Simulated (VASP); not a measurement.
Runs of VASP 6.6.1 on InP. The structure is that of space group F-43m (No. 216), or close to it. The cells are those of the table. 

```tsv
task	level	cell	k mesh	cutoff (eV)	gap on the mesh (eV)	pressure (GPa)	relaxed volume (Å³/atom)
relaxation of cell and atoms	PBEsol	relaxed from a = 4.006 Å, angles 60.0°, 2 atoms	6 × 6 × 6	500	0.56	0.0	(a)
single point	PBEsol	a = 4.157 Å, angles 60.0°, 2 atoms	6 × 6 × 6	500	0.56	0.0	-
single point	r2SCAN+rVV10	a = 4.162 Å, angles 60.0°, 2 atoms	8 × 8 × 8	550	1.07	0.0	-
relaxation of cell and atoms	r2SCAN+rVV10	relaxed from a = 4.157 Å, angles 60.0°, 2 atoms	8 × 8 × 8	550	1.07	0.0	25.47
```

Alike in all rows: potentials or basis VASP PAW PBE potentials, release 64 (In_d, P); no spin polarisation; smearing fermi-dirac 0.03 eV.

Problem. Estimate the missing entries.

Solution. (a) 25.40.

Caveats: the PAW data sets were made with another functional, which shifts forces and pressure a little; spin-orbit coupling is left out, which moves the levels of the heavy elements; semilocal functionals underestimate gaps, and a narrow one can read as zero (at least some runs).

A k mesh can miss the band edges, and the runs leave out spin-orbit coupling on In.

Timing: 4 timed runs behind this (inputs of 2 atoms) took 25 s to 11 min of wall time each, on one MPI rank of Intel Xeon 8259CL. For example: PBEsol single point, 25 s; PBEsol cell relaxation, 58 s. Launch command: `mpirun -np 1 vasp_std > vasp.out`. The times give a sense of scale, and aren't a controlled comparison. The hosts were shared with other jobs.
